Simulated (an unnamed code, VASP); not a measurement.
## Two plane-wave programs on Cu

```
Cu
1.0
    -1.42740    1.42740    1.27405
     1.42740   -1.42740    1.27405
     1.42740    1.42740   -1.27405
Cu
1
Cartesian
  0.0000 0.0000 0.0000
```

Alike in both runs: task single point; functional LDA; k mesh 22 × 22 × 22; occupations gaussian, width 0.15 eV; no spin polarisation.

|  | VASP | unnamed code |
| --- | --- | --- |
| version | VASP 6.6.1 | unnamed code |
| potentials or method | VASP PAW LDA potentials, release 64 (Cu) | scalar-relativistic, plane waves, PAW |
| plane-wave cutoff (eV) | 520 | 520 |
| valence electrons in the cell | 11 | 19 |

VASP gave:

```
gap on the k mesh at the Fermi level (eV)                     : none
pressure (GPa)                                                : 12.1
traceless stress, the component that is largest in VASP (GPa) : 1.46
```

Q: Which values does the unnamed code return?

A: gap on the k mesh at the Fermi level (eV): none; pressure (GPa): 11.1; traceless stress, the component that is largest in VASP (GPa): 1.38.

The unnamed code warns that its potentials were made for another functional, while VASP's fit it. LDA's correlation is that of Perdew and Zunger in VASP and of Perdew and Wang (1992) in the unnamed code. A gap of «none» marks a metal or a gap that the smearing closes. VASP's potentials hold 11 valence electrons a cell and the unnamed code's 19, so a difference there can come from the potentials and not from the codes.

Cost of the runs:

- unnamed code: 3.2 s of wall time on 1 thread of an AMD EPYC 9R45 (Zen 5), started by `dft run input.yaml --threads 1 --pin off --max-ram 2048MiB --backend cpu --events-out ev --progress --plain --runs-dir out`.

Each run was timed once on a host shared with other jobs, which can slow it. A run may also have computed things that aren't shown. The unnamed code was a development build. These times show the scale of the cost.
